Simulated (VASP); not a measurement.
# YN (rocksalt type) (Immm) in VASP: single point with PBE

Aim: the single point of YN (rocksalt type) with PBE.

Program: VASP 6.6.1. These are calculated values, not measurements. Logs are shortened: lines on timing, memory, paths and dates and some standing lists are left out, and cuts for length are marked.

## Step 1: The cell of the first run

It takes space group Immm (No. 71, orthorhombic). Conventional cell: a = 3.417 Å, b = 3.521 Å, c = 4.905 Å, α = 90.00°, β = 90.00°, γ = 90.00°. Within 3.2 Å of Y (site symmetry mmm) lie 6 N at 2.45 Å. N (site symmetry mmm) has 6 Y at 2.45 Å within 3.2 Å.

## Step 2: Single point, PBE (xy shear strain of +3 %)

The input, INCAR:

```
  PREC = Accurate
  ENCUT = 600
  EDIFF = 1E-6
  ISMEAR = -1
  SIGMA = 0.03
  LREAL = False
  LASPH = True
  NELM = 120
  ALGO = Normal
  ISIF = 2
  LWAVE = False
  LCHARG = True
  GGA = PE
  LELF = True
  LVHAR = True
  NBANDS = 15
  GGA_COMPAT = False
```

The input, KPOINTS:

```
regular mesh
0
Gamma
  15 15 15
```

The input, POSCAR:

```
YN
1.0
    0.0367901800      2.4526786639      2.4526786639
    2.4526786639      0.0367901800      2.4526786639
    2.4894688439      2.4894688439      0.0000000000
Y N
1 1
Direct
    0.0000000000      0.0000000000      0.0000000000
    0.5000000000      0.5000000000      0.5000000000
```

Potentials or basis: VASP PAW PBE potentials, release 64 (Y_sv, N).

Started as:

```console
cat potpaw_PBE.64/Y_sv/POTCAR potpaw_PBE.64/N/POTCAR > POTCAR
mpirun -np 1 vasp_std > vasp.out
```

OUTCAR:

```text
PREC = Accurate
   ENCUT = 600
   EDIFF = 1E-6
   ISMEAR = -1
   LREAL = False
   LASPH = True
   NELM = 120
   ISIF = 2
   GGA = PE

 ion  position               nearest neighbor table
   1  0.000  0.000  0.000-   2 2.45   2 2.45   2 2.45   2 2.45   2 2.45   2 2.45
   2  0.500  0.500  0.500-   1 2.45   1 2.45   1 2.45   1 2.45   1 2.45   1 2.45

  LATTYP: Found a body centered orthorhombic cell.
 ALAT       =     3.4165822591
 B/A-ratio  =     1.0304568528
 C/A-ratio  =     1.4357498095

  Lattice vectors:

 A1 = (   2.4526786639,   0.0367901800,  -2.4526786639)
 A2 = (  -2.4526786639,  -0.0367901800,  -2.4526786639)
 A3 = (   0.0367901800,   2.4526786639,   2.4526786639)

Analysis of symmetry for initial positions (statically):
=====================================================================
 Subroutine PRICEL returns:
 Original cell was already a primitive cell.

 Routine SETGRP: Setting up the symmetry group for a
 body centered orthorhombic supercell.

 Subroutine GETGRP returns: Found  8 space group operations
 (whereof  8 operations were pure point group operations)
 out of a pool of  8 trial point group operations.

The static configuration has the point symmetry D_2h.

Analysis of symmetry for dynamics (positions and initial velocities):
=====================================================================
 Subroutine PRICEL returns:
 Original cell was already a primitive cell.

 Routine SETGRP: Setting up the symmetry group for a
 body centered orthorhombic supercell.

 Subroutine GETGRP returns: Found  8 space group operations
 (whereof  8 operations were pure point group operations)
 out of a pool of  8 trial point group operations.

The dynamic configuration has the point symmetry D_2h.

 Subroutine INISYM returns: Found  8 space group operations
 (whereof  8 operations are pure point group operations),
 and found     1 'primitive' translations

----------------------------------------------------------------------------------------

                                     Primitive cell

  volume of cell :      29.5022

  direct lattice vectors                    reciprocal lattice vectors
     0.036790180  2.452678664  2.452678664    -0.206963195  0.206963195  0.203858747
     2.452678664  0.036790180  2.452678664     0.206963195 -0.206963195  0.203858747
[... 86 lines left out ...]
   LREAL  =      F    real-space projection
   EDIFFG = 0.1E-04   stopping-criterion for IOM
   NSW    =      0    number of steps for IOM
   IBRION =     -1    ionic relax: 0-MD 1-quasi-New 2-CG
   NFREE  =      0    steps in history (QN), initial steepest desc. (CG)
   ISIF   =      2    stress and relaxation
   ISYM   =      2    0-nonsym 1-usesym 2-fastsym
   POTIM  = 0.5000    time-step for ionic-motion
   TEBEG  =    0.0;   TEEND  =   0.0 temperature during run
   PSTRESS=    0.0 pullay stress
   NELECT =      16.0000    total number of electrons
   NUPDOWN=      -1.0000    fix difference up-down
   EMIN   =  10.00;   EMAX   =-10.00  energy-range for DOS
   EFERMI =   0.00;   METHOD = LEGACY
   ISMEAR =    -1;   SIGMA  =   0.03  broadening in eV -4-tet -1-fermi 0-gaus
   EFERMI_NEDOS =   21; number of points for ismear=-14 and -15
   IALGO  =     38    algorithm
   IMIX   =      4    mixing-type and parameters
     AMIX     =   0.40;   BMIX     =  1.00
     AMIX_MAG =   1.60;   BMIX_MAG =  1.00
  volume/ion in A,a.u.               =      14.75        99.55
  Fermi-wavevector in a.u.,A,eV,Ry     =   1.335048  2.522874 24.250372  1.782352
  Thomas-Fermi vector in A             =   2.463782
   LORBIT       =      0    0 simple, 1 ext, 2 COOP (PROOUT), +10 PAW based schemes
   GGA     = PE    functional components
   LHFCALC =     F    Hartree Fock is set to
   AEXX    =    0.0000 exact exchange contribution
   IVDW    =     0    specifies the selected vdW correction
   LEPSILON=     F    determine dielectric tensor
   LRPA    =     F    only Hartree local field effects (RPA)
 non-spin polarized calculation
  energy-cutoff  :      600.00
  volume of cell :       29.50
 maximum number of plane-waves:      1002
   NGX = 13   NGY = 13   NGZ = 13

 number of electron      16.0000001 magnetization

 Free energy of the ion-electron system (eV)
  ---------------------------------------------------
  ext. energy  EPLUGINS =         0.00000000
  ---------------------------------------------------
  free energy    TOTEN  =       -18.22064857 eV

  energy without entropy =      -18.22062129  energy(sigma->0) =      -18.22063493

 E-fermi :   4.2163     XC(G=0): -11.1998

 val. band max:        4.1621584177   @ k =   0.0000   0.0000   0.0000
 cond. band min:       4.3177558976   @ k =   0.4667   0.4667   0.0000
 fundamental gap:      0.1555974798
 Fermi energy:         4.2162959681

 k-point     1 :       0.0000    0.0000    0.0000
  band No.  band energies     occupation
      1     -36.7829      2.00000
      2     -16.4403      2.00000
      3     -16.4339      2.00000
      4     -16.4253      2.00000
      5      -8.7956      2.00000
      6       4.0334      1.99551
      7       4.0922      1.96855
      8       4.1622      1.71741
      9       7.0355      0.00000
     10       7.1688      0.00000
     11       7.4088      0.00000
     12       8.1952      0.00000
     13       9.1821      0.00000
     14       9.1851      0.00000
[... 401 lines left out ...]
      2     -16.7548      2.00000
      3     -16.5218      2.00000
      4     -16.4943      2.00000
      5      -8.2657      2.00000
      6       2.0588      2.00000
      7       3.5272      2.00000
      8       3.6004      2.00000
      9       6.3475      0.00000
     10       8.5489      0.00000
     11       8.7782      0.00000
     12       9.1927      0.00000
     13       9.7548      0.00000
     14      12.0560      0.00000
     15      17.1570      0.00000

 [... further k-points ...]
[... 5 lines left out ...]
  --------------------------------------------------------------------------------------
  -------------------------------------------------------------------------------------
  Total       -0.0258012     -0.0258012     -0.0511440     -0.6859515      0.0000000      0.0000000
  in kB       -1.4011901     -1.4011901     -2.7774826    -37.2520166      0.0000000      0.0000000
  external PRESSURE =      -1.8599543 kB  Pullay stress =       0.0000000 kB

 VOLUME and BASIS-vectors are now :
 -----------------------------------------------------------------------------
  energy-cutoff  :      600.00
  volume of cell :       29.50
      direct lattice vectors                 reciprocal lattice vectors
     0.036790180  2.452678664  2.452678664    -0.206963195  0.206963195  0.203858747
     2.452678664  0.036790180  2.452678664     0.206963195 -0.206963195  0.203858747
     2.489468844  2.489468844  0.000000000     0.200846056  0.200846056 -0.203858747

 POSITION                                       TOTAL-FORCE (eV/Angst)
 -----------------------------------------------------------------------------------
      0.00000      0.00000      0.00000        -0.000000      0.000000     -0.000000
      2.48947      2.48947      2.45268         0.000000     -0.000000      0.000000
 -----------------------------------------------------------------------------------
    total drift:                                0.000000      0.000000      0.000000

  FREE ENERGIE OF THE ION-ELECTRON SYSTEM (eV)
  ---------------------------------------------------
  free  energy   TOTEN  =       -18.2206485677 eV

  energy  without entropy=      -18.2206212945  energy(sigma->0) =      -18.22063493
```

OSZICAR:

```text
N       E                     dE             d eps       ncg     rms          rms(c)
DAV:   1     0.590495314500E+02    0.59050E+02   -0.91198E+03 15368   0.119E+03
DAV:   2    -0.184695194996E+02   -0.77519E+02   -0.70109E+02 20744   0.251E+02
DAV:   3    -0.218588694944E+02   -0.33893E+01   -0.33651E+01 20229   0.451E+01
DAV:   4    -0.219230022647E+02   -0.64133E-01   -0.64110E-01 17932   0.593E+00
DAV:   5    -0.219239794707E+02   -0.97721E-03   -0.97719E-03 19482   0.637E-01    0.303E+01
DAV:   6    -0.184902727360E+02    0.34337E+01   -0.88925E+00 17831   0.254E+01    0.324E+01
DAV:   7    -0.182503783253E+02    0.23989E+00   -0.58042E-01 19324   0.674E+00    0.235E+01
DAV:   8    -0.182493438680E+02    0.10345E-02   -0.28385E-01 23098   0.478E+00    0.108E+01
DAV:   9    -0.182200495840E+02    0.29294E-01   -0.45782E-02 21034   0.215E+00    0.181E+00
DAV:  10    -0.182206273296E+02   -0.57775E-03   -0.44349E-03 17005   0.599E-01    0.444E-01
DAV:  11    -0.182206560468E+02   -0.28717E-04   -0.24670E-04 20484   0.144E-01    0.296E-01
DAV:  12    -0.182206478108E+02    0.82361E-05   -0.19710E-05 20156   0.405E-02    0.798E-02
DAV:  13    -0.182206485677E+02   -0.75693E-06   -0.16755E-06 15413   0.133E-02
   1 F= -.18220649E+02 E0= -.18220635E+02  d E =-.272732E-04
```

Run time: 3.6 min. Hardware: 1 thread of Intel Xeon Platinum 8488C (Sapphire Rapids), shared host; peak memory 0.43 GiB.

Results:

```
Free energy            : -18.2206 eV
Pressure               : -0.2 GPa
Band gap on the k mesh : 0.16 eV, indirect (least direct gap 0.54 eV)
```

Caveat: the cell differs from its parent crystal (xy shear strain of +3 %). A k mesh can miss the band edges.
